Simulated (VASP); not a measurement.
## CdSe: single point with PBE

Crystal: CdSe.

```xyz
2
Lattice="0.0000 3.0984 3.0984 3.0984 0.0000 3.0984 3.0984 3.0984 0.0000" Properties=species:S:1:pos:R:3 pbc="T T T"
Cd    0.0000    0.0000    0.0000
Se    1.5492    1.5492    1.5492
```

- Program: VASP 6.6.1
- Task: single point
- Functional: PBE
- Potentials or basis: VASP PAW PBE potentials, release 64 (Cd, Se)
- Cutoff: 500 eV
- k mesh: 10 × 10 × 10
- Occupations: gaussian, width 0.02 eV
- Spin: no spin polarisation
- Dipole correction: no
- Further INCAR settings: ALGO = Normal; EDIFF = 1e-06; NBANDS = 16

The pressure is 0.2 GPa. The band gap on the k mesh is 0.49 eV.

Levels at points of the mesh, in eV from the valence-band top:
```csv
k point,band 5,band 6,band 7,band 8,band 9,band 10,band 11,band 12,band 13,band 14
"(0.00, 0.00, 0.00)",-7.44,-7.44,0.00,0.00,0.00,0.49,5.93,5.93,5.93,9.56
"(0.50, 0.00, 0.00)",-7.42,-7.19,-4.07,-0.67,-0.67,2.32,6.43,6.43,7.25,9.89
"(0.50, 0.50, 0.00)",-7.39,-7.13,-3.83,-1.67,-1.67,3.24,3.69,8.86,9.88,9.88
```

Wall time 43 s on 1 thread of Intel Xeon 8481C (shared host), peak memory 0.2 GiB.

Caveat: semilocal functionals underestimate gaps, and a narrow one can read as zero.
